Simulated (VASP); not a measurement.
MoS2:

```xyz
6
Lattice="3.1730 0.0000 0.0000 -1.5865 2.7479 0.0000 0.0000 0.0000 12.4359" Properties=species:S:1:pos:R:3 pbc="T T T"
Mo    0.0000    1.8319    3.1090
Mo    1.5865    0.9160    9.3269
S     1.5865    0.9160    4.6647
S     1.5865    0.9160    1.5532
S     0.0000    1.8319   10.8826
S     0.0000    1.8319    7.7712
```

Base run:

| Property | Result |
| --- | --- |
| Program | VASP 6.6.1 |
| Functional | r2SCANh |
| Potentials or basis | VASP PAW PBE potentials, release 64 (Mo_sv, S) |
| Cutoff | 520 eV |
| k mesh | 6 × 6 × 2 |
| Occupations | gaussian, width 0.01 eV |
| Spin | no spin polarisation |

Its results: band gap on the k mesh 1.54 eV (least direct gap 2.19 eV); pressure -0.5 GPa; largest force 0.226 eV/Å.

Problem. The run is repeated on the same cell with these changes: functional from r2SCANh to PBE0; share of exact exchange from 0.1 to 0.25. What comes out?

Solution. Band gap on the k mesh 2.19 eV (least direct gap 2.79 eV); pressure -2.7 GPa; largest force 0.421 eV/Å.

Caveats: the PAW data sets were made with another functional, which shifts forces and pressure a little; this functional lacks dispersion, which binds layers or chains, so the pressure and a relaxed spacing across them are unreliable (at least some runs).

A k mesh can miss the band edges.

Wall-clock times with 6 atoms in the input: r2SCANh single point, 15 min; PBE0 single point, 17 min. They ran on 4 MPI ranks of Intel Xeon 6975P-C (Granite Rapids). Launch command: `mpirun -np 4 vasp_std > vasp.out`. The times give a sense of scale, and aren't a controlled comparison. The hosts were shared with other jobs, which can slow a run.
